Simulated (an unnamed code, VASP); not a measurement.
**Two plane-wave programs on SiO2**

Contents of INCAR:

```
SYSTEM = SiO2
PREC     = Accurate       ! precision mode
ENCUT    = 600            ! plane-wave cutoff, eV
EDIFF    = 1E-6           ! SCF threshold, eV
ISMEAR   = -5             ! smearing method
SIGMA    = 0.05           ! smearing width, eV
LREAL    = .False.        ! projectors in reciprocal space
LASPH    = .True.         ! aspherical terms in the spheres
NELM     = 120            ! most SCF steps
ALGO     = Normal         ! electronic algorithm
ISIF     = 2              ! what is computed and relaxed
LWAVE    = .False.        ! write WAVECAR
LCHARG   = .True.         ! write CHGCAR
GGA      = PE             ! functional
LELF     = .True.         ! ELF
LVHAR    = .True.       
NBANDS   = 25             ! bands
GGA_COMPAT= .False.
```

KPOINTS

```
regular mesh
0
Gamma
  6 6 6
  0 0 0
```

Contents of POSCAR:

```
SiO2
1.0
   -2.5133693064      2.5133693064      3.6893905427
    2.5133693064     -2.5133693064      3.6893905427
    2.5133693064      2.5133693064     -3.6893905427
Si O
2 4
Direct
    0.0000000000      0.0000000000      0.0000000000
    0.7500000000      0.2500000000      0.5000000000
    0.9761409490      0.7287817557      0.8857348676
    0.3750000000      0.2170112748      0.3420112748
    0.7829887252      0.1250000000      0.1579887252
    0.8750000000      0.0329887252      0.6579887252
```

Input for the unnamed code:

```yaml
crystal:
  lattice:
    - [-2.5133693064, 2.5133693064, 3.6893905427]
    - [2.5133693064, -2.5133693064, 3.6893905427]
    - [2.5133693064, 2.5133693064, -3.6893905427]
  atoms:
    - { symbol: Si, position: [0.0, 0.0, 0.0] }
    - { symbol: Si, position: [0.75, 0.25, 0.5] }
    - { symbol: O, position: [0.976140949, 0.7287817557, 0.8857348676] }
    - { symbol: O, position: [0.375, 0.2170112748, 0.3420112748] }
    - { symbol: O, position: [0.7829887252, 0.125, 0.1579887252] }
    - { symbol: O, position: [0.875, 0.0329887252, 0.6579887252] }
basis:
  ecutwfc: "33.1 Ry"
  xc_grid: 2
kpoints:
  mp_grid: { grid: [6, 6, 6] }
hamiltonian:
  xc: pbe
scf:
  occupations: { method: tetrahedron }
output:
  forces: true
  eigenvalues: true
  stress: true
```

Alike in both runs: task single point; functional PBE; k mesh 6 × 6 × 6; occupations tetrahedron; no spin polarisation.

```csv
,VASP,unnamed code
version,VASP 6.6.1,unnamed code
potentials or method,"VASP PAW PBE potentials, release 64 (Si, O)","scalar-relativistic, plane waves, PAW"
plane-wave cutoff (eV),600,450
valence electrons in the cell,32,32
```

```csv
,VASP,unnamed code,unnamed code less VASP
gap on the k mesh at the Fermi level (eV),5.08,5.09,+0.010
rms of the force components (eV/Å),17.250,18.769,+1.5188
```

Atom by atom the forces differ by 1.529 eV/Å (rms over components). The unnamed code's warnings: band table not solved further, tetrahedron derivatives may miss energy slope.

How long it took:

- unnamed code: 20 s of wall time on 1 thread of an Arm Neoverse V2, started by `dft run input.yaml --threads 1 --pin off --max-ram 2560MiB --backend cpu --events-out ev --progress --plain --runs-dir out`.

Each run was timed once on a host shared with other jobs, which can slow it. A time includes anything else that the run computed. The unnamed code was a development build.
